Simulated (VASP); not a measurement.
# Ta (Im-3m) in VASP: single point with PBE

Aim: the single point of Ta with PBE.

All numbers are computed with VASP 6.6.1; they aren't measurements. Logs are shortened: lines on timing, memory, paths and dates and some standing lists are left out, and cuts for length are marked.

## Step 1: The cell of the first run

It takes space group Im-3m (No. 229, cubic). The conventional cell has a = 3.404 Å, b = 3.404 Å, c = 3.404 Å, α = 90.00°, β = 90.00°, γ = 90.00°. Ta (site symmetry m-3m) has 14 Ta at 2.95 to 3.40 Å within 3.9 Å.

## Step 2: Single point, PBE

POSCAR

```
Ta
1.0
   -1.7017880000      1.7017880000      1.7017880000
    1.7017880000     -1.7017880000      1.7017880000
    1.7017880000      1.7017880000     -1.7017880000
Ta
1
Direct
    0.0000000000      0.0000000000      0.0000000000
```

INCAR.step1

```
PREC = Accurate
ENCUT = 400
EDIFF = 1E-6
ISMEAR = -1
SIGMA = 0.1
LREAL = F
LASPH = T
NELM = 120
ALGO = Normal
ISIF = 2
LWAVE = F
LCHARG = T
LMAXMIX = 4
GGA = PE
NBANDS = 12
GGA_COMPAT = F
NEDOS = 2001
LORBIT = 11
```

KPOINTS.step1

```
regular mesh
0
Gamma
  14 14 14
```

INCAR.step2

```
PREC = Accurate
ENCUT = 400
EDIFF = 1E-6
ISMEAR = -5
SIGMA = 0.1
LREAL = F
LASPH = T
NELM = 120
ALGO = Normal
ISIF = 2
LWAVE = F
LCHARG = F
LMAXMIX = 4
GGA = PE
LORBIT = 11
NBANDS = 12
NEDOS = 2001
ICHARG = 11
GGA_COMPAT = F
```

KPOINTS.step2

```
regular mesh
0
Gamma
  21 21 21
```

Potentials or basis: VASP PAW PBE potentials, release 64 (Ta_pv).

On the command line:

```bash
cat potpaw_PBE.64/Ta_pv/POTCAR > POTCAR
cp INCAR.step1 INCAR
cp KPOINTS.step1 KPOINTS
mpirun -np 1 vasp_std > vasp.out
cp INCAR.step2 INCAR
cp KPOINTS.step2 KPOINTS
mpirun -np 1 vasp_std > vasp.out
```

OUTCAR:

```text
PREC = Accurate
   ENCUT = 400
   EDIFF = 1E-6
   ISMEAR = -5
   LREAL = F
   LASPH = T
   NELM = 120
   ISIF = 2
   GGA = PE
   LORBIT = 11
   ICHARG = 11

 ion  position               nearest neighbor table
   1  0.000  0.000  0.000-

  LATTYP: Found a body centered cubic cell.
 ALAT       =     3.4035760000

  Lattice vectors:

 A1 = (  -1.7017880000,   1.7017880000,   1.7017880000)
 A2 = (   1.7017880000,  -1.7017880000,   1.7017880000)
 A3 = (   1.7017880000,   1.7017880000,  -1.7017880000)

Analysis of symmetry for initial positions (statically):
=====================================================================
 Subroutine PRICEL returns:
 Original cell was already a primitive cell.

 Routine SETGRP: Setting up the symmetry group for a
 body centered cubic supercell.

 Subroutine GETGRP returns: Found 48 space group operations
 (whereof 48 operations were pure point group operations)
 out of a pool of 48 trial point group operations.

The static configuration has the point symmetry O_h .

Analysis of symmetry for dynamics (positions and initial velocities):
=====================================================================
 Subroutine PRICEL returns:
 Original cell was already a primitive cell.

 Routine SETGRP: Setting up the symmetry group for a
 body centered cubic supercell.

 Subroutine GETGRP returns: Found 48 space group operations
 (whereof 48 operations were pure point group operations)
 out of a pool of 48 trial point group operations.

The dynamic configuration has the point symmetry O_h .

 Subroutine INISYM returns: Found 48 space group operations
 (whereof 48 operations are pure point group operations),
 and found     1 'primitive' translations

----------------------------------------------------------------------------------------

                                     Primitive cell

  volume of cell :      19.7141

  direct lattice vectors                    reciprocal lattice vectors
    -1.701788000  1.701788000  1.701788000     0.000000000  0.293808630  0.293808630
     1.701788000 -1.701788000  1.701788000     0.293808630  0.000000000  0.293808630
     1.701788000  1.701788000 -1.701788000     0.293808630  0.293808630  0.000000000

  length of vectors
     2.947583280  2.947583280  2.947583280     0.415508149  0.415508149  0.415508149

  position of ions in fractional coordinates (direct lattice)
     0.000000000  0.000000000  0.000000000

  ion indices of the primitive-cell ions
   primitive index   ion index
                 1           1

----------------------------------------------------------------------------------------

 KPOINTS: regular mesh

Automatic generation of k-mesh.
 Grid dimensions read from file:
 generate k-points for:   21   21   21

 Generating k-lattice:

  Cartesian coordinates                     Fractional coordinates (reciprocal lattice)
     0.000000000  0.013990887  0.013990887     0.047619048  0.000000000  0.000000000
     0.013990887  0.000000000  0.013990887     0.000000000  0.047619048  0.000000000
     0.013990887  0.013990887  0.000000000     0.000000000  0.000000000  0.047619048

  Length of vectors
     0.019786102  0.019786102  0.019786102

  Shift w.r.t. Gamma in fractional coordinates (k-lattice)
     0.000000000  0.000000000  0.000000000

 TETIRR: Found  10986 inequivalent tetrahedra from    55566

 Subroutine IBZKPT returns following result:
 ===========================================

 Found    286 irreducible k-points:

 Following reciprocal coordinates:
            Coordinates               Weight
  0.000000  0.000000  0.000000      1.000000
  0.047619  0.000000  0.000000     12.000000
  0.095238  0.000000  0.000000     12.000000
  0.142857  0.000000  0.000000     12.000000
  0.190476  0.000000  0.000000     12.000000
  0.238095  0.000000  0.000000     12.000000
[... 16 lines left out ...]
  0.142857  0.095238 -0.000000     48.000000
  0.190476  0.095238 -0.000000     48.000000
 [... further k-points ...]
   k-points           NKPTS =    286   k-points in BZ     NKDIM =    286   number of bands    NBANDS=     12
   number of dos      NEDOS =   2001   number of ions     NIONS =      1
   total plane-waves  NPLWV =   8000
   dimension x,y,z NGX =    20 NGY =   20 NGZ =   20
   dimension x,y,z NGXF=    40 NGYF=   40 NGZF=   40
   ions per type =               1
   NGX,Y,Z   is equivalent  to a cutoff of  11.28, 11.28, 11.28 a.u.
   NGXF,Y,Z  is equivalent  to a cutoff of  22.56, 22.56, 22.56 a.u.
 SYSTEM =  unknown system
   PREC   = accura    normal or accurate (medium, high low for compatibility)
   ISTART =      0    job   : 0-new  1-cont  2-samecut
   ICHARG =     11    charge: 1-file 2-atom 10-const
   ISPIN  =      1    spin polarized calculation?
   LNONCOLLINEAR =      F non collinear calculations
   LSORBIT =      F    spin-orbit coupling
   LASPH  =      T    aspherical Exc in radial PAW
   ENCUT  =  400.0 eV  29.40 Ry    5.42 a.u.   4.81  4.81  4.81*2*pi/ulx,y,z
   NELM   =    120;   NELMIN=  2; NELMDL=  0     # of ELM steps
   EDIFF  = 0.1E-05   stopping-criterion for ELM
   LREAL  =      F    real-space projection
   EDIFFG = 0.1E-04   stopping-criterion for IOM
   NSW    =      0    number of steps for IOM
   IBRION =     -1    ionic relax: 0-MD 1-quasi-New 2-CG
   NFREE  =      0    steps in history (QN), initial steepest desc. (CG)
   ISIF   =      2    stress and relaxation
   ISYM   =      2    0-nonsym 1-usesym 2-fastsym
   POTIM  = 0.5000    time-step for ionic-motion
   TEBEG  =    0.0;   TEEND  =   0.0 temperature during run
   PSTRESS=    0.0 pullay stress
   NELECT =      11.0000    total number of electrons
   NUPDOWN=      -1.0000    fix difference up-down
   EMIN   =  10.00;   EMAX   =-10.00  energy-range for DOS
   EFERMI =   0.00;   METHOD = LEGACY
   ISMEAR =    -5;   SIGMA  =   0.10  broadening in eV -4-tet -1-fermi 0-gaus
   EFERMI_NEDOS =   21; number of points for ismear=-14 and -15
   IALGO  =     38    algorithm
   IMIX   =      4    mixing-type and parameters
     AMIX     =   0.40;   BMIX     =  1.00
     AMIX_MAG =   1.60;   BMIX_MAG =  1.00
  volume/ion in A,a.u.               =      19.71       133.04
  Fermi-wavevector in a.u.,A,eV,Ry     =   1.347763  2.546903 24.714517  1.816466
  Thomas-Fermi vector in A             =   2.475487
   LORBIT       =     11    0 simple, 1 ext, 2 COOP (PROOUT), +10 PAW based schemes
   GGA     = PE    functional components
   LHFCALC =     F    Hartree Fock is set to
   AEXX    =    0.0000 exact exchange contribution
   IVDW    =     0    specifies the selected vdW correction
   LEPSILON=     F    determine dielectric tensor
   LRPA    =     F    only Hartree local field effects (RPA)
 non-spin polarized calculation
 Fermi weights with tetrahedron method with Bloechl corrections
  energy-cutoff  :      400.00
  volume of cell :       19.71
 maximum number of plane-waves:       370

 number of electron      10.9999997 magnetization

 Free energy of the ion-electron system (eV)
  ---------------------------------------------------
  ext. energy  EPLUGINS =         0.00000000
  ---------------------------------------------------
  free energy    TOTEN  =       -11.75266223 eV

  energy without entropy =      -11.75266223  energy(sigma->0) =      -11.75266223

 E-fermi :   4.7720     XC(G=0): -12.1632

 val. band max:        4.7843980108   @ k =  -0.2381   0.3810   0.0952
 cond. band min:       4.7621258046   @ k =   0.0952   0.0952   0.0476
 fundamental gap:     -0.0222722062
 Fermi energy:         4.7720238956

 k-point     1 :       0.0000    0.0000    0.0000
  band No.  band energies     occupation
      1     -28.6470      2.00000
      2     -28.6470      2.00000
      3     -28.6470      2.00000
      4      -2.7831      2.00000
      5       5.5016      0.00000
      6       5.5016      0.00000
      7       5.5016      0.00000
      8       8.4637      0.00000
      9       8.4637      0.00000
     10      19.1667      0.00000
     11      19.3652      0.00000
     12      19.3652      0.00000

 k-point     2 :       0.0476    0.0000    0.0000
  band No.  band energies     occupation
      1     -28.6676      2.00000
      2     -28.6535      2.00000
      3     -28.6471      2.00000
      4      -2.6918      2.00000
      5       5.4432      0.00000
      6       5.4859      0.00000
      7       5.5899      0.00000
      8       8.3690      0.00000
      9       8.4643      0.00000
     10      19.1665      0.00000
     11      19.4454      0.00000
     12      19.5264      0.00000

 k-point     3 :       0.0952    0.0000    0.0000
  band No.  band energies     occupation
      1     -28.7273      2.00000
      2     -28.6724      2.00000
      3     -28.6472      2.00000
      4      -2.4237      2.00000
      5       5.2783      0.00000
      6       5.4232      0.00000
      7       5.8528      0.00000
      8       8.1465      0.00000
      9       8.4696      0.00000
     10      19.1667      0.00000
     11      19.6536      0.00000
     12      19.9985      0.00000

 k-point     4 :       0.1429    0.0000    0.0000
  band No.  band energies     occupation
      1     -28.8196      2.00000
      2     -28.7019      2.00000
      3     -28.6475      2.00000
      4      -1.9972      2.00000
      5       5.0338     -0.04296
      6       5.2797      0.00000
      7       6.2843      0.00000
      8       7.9342      0.00000
      9       8.4884      0.00000
     10      19.1668      0.00000
     11      19.8739      0.00000
     12      20.7506      0.00000

 k-point     5 :       0.1905    0.0000    0.0000
  band No.  band energies     occupation
      1     -28.9352      2.00000
      2     -28.7393      2.00000
      3     -28.6478      2.00000
      4      -1.4454      2.00000
      5       4.7434      1.20997
      6       5.0485     -0.04307
      7       6.8741      0.00000
      8       7.8444      0.00000
      9       8.5309      0.00000
     10      19.1655      0.00000
     11      19.8726      0.00000
     12      21.1655      0.00000
[... 228 lines left out ...]
      1     -29.5077      2.00000
      2     -28.9379      2.00000
      3     -28.6581      2.00000
      4       0.8520      2.00000
      5       3.4917      2.00000
      6       5.8854      0.00000
      7       8.2611      0.00000
      8       9.2803      0.00000
      9      11.8051      0.00000
     10      15.0088      0.00000
     11      16.4417      0.00000
     12      19.1721      0.00000

 k-point    22 :       0.0952    0.0952    0.0000
  band No.  band energies     occupation
      1     -28.8706      2.00000
      2     -28.7004      2.00000
      3     -28.6665      2.00000
      4      -1.7488      2.00000
      5       4.9829     -0.08749
      6       5.0733     -0.02828
      7       6.5907      0.00000
      8       7.7467      0.00000
      9       8.6039      0.00000
     10      19.1663      0.00000
     11      20.1682      0.00000
     12      20.8148      0.00000

 k-point    23 :       0.1429    0.0952   -0.0000
  band No.  band energies     occupation
      1     -28.9755      2.00000
      2     -28.7357      2.00000
      3     -28.6723      2.00000
      4      -1.2078      2.00000
      5       4.7186      1.49106
      6       4.8305      0.48426
      7       7.2011      0.00000
      8       7.6285      0.00000
      9       8.7165      0.00000
     10      19.1648      0.00000
     11      20.2770      0.00000
     12      20.8507      0.00000

 k-point    24 :       0.1905    0.0952   -0.0000
  band No.  band energies     occupation
      1     -29.0896      2.00000
      2     -28.7809      2.00000
      3     -28.6749      2.00000
      4      -0.5894      2.00000
      5       4.4201      2.03328
      6       4.5935      2.05141
      7       7.6375      0.00000
      8       7.9620      0.00000
      9       8.8328      0.00000
     10      19.1572      0.00000
     11      19.5639      0.00000
     12      20.5704      0.00000

 [... further k-points ...]

------------------------ aborting loop because EDIFF is reached ----------------------------------------

  FORCE on cell =-STRESS in cart. coord.  units (eV):
  Direction    XX          YY          ZZ          XY          YZ          ZX
  --------------------------------------------------------------------------------------
  -------------------------------------------------------------------------------------
  Total       -1.6138579     -1.6138579     -1.6138579     -0.0000000      0.0000000      0.0000000
  in kB     -131.1594274   -131.1594274   -131.1594274     -0.0000000      0.0000000      0.0000000
  external PRESSURE =    -131.1594274 kB  Pullay stress =       0.0000000 kB

 VOLUME and BASIS-vectors are now :
 -----------------------------------------------------------------------------
  energy-cutoff  :      400.00
  volume of cell :       19.71
      direct lattice vectors                 reciprocal lattice vectors
    -1.701788000  1.701788000  1.701788000     0.000000000  0.293808630  0.293808630
     1.701788000 -1.701788000  1.701788000     0.293808630  0.000000000  0.293808630
     1.701788000  1.701788000 -1.701788000     0.293808630  0.293808630  0.000000000

 POSITION                                       TOTAL-FORCE (eV/Angst)
 -----------------------------------------------------------------------------------
      0.00000      0.00000      0.00000         0.000000      0.000000     -0.000000
 -----------------------------------------------------------------------------------
    total drift:                                0.000000      0.000000      0.000000

  FREE ENERGIE OF THE ION-ELECTRON SYSTEM (eV)
  ---------------------------------------------------
  free  energy   TOTEN  =       -11.7526622301 eV

  energy  without entropy=      -11.7526622301  energy(sigma->0) =      -11.75266223

 total charge

# of ion       s       p       d       tot
------------------------------------------
    1        0.351   6.149   2.271   8.771
```

It took 45 s on 1 thread of Intel Xeon (Emerald Rapids), shared host; peak memory 0.18 GiB.

Results:

```
Valence electrons inside the program's atomic spheres : Ta 8.77
```

Caveat: spin-orbit coupling is left out, which moves the levels of the heavy elements.
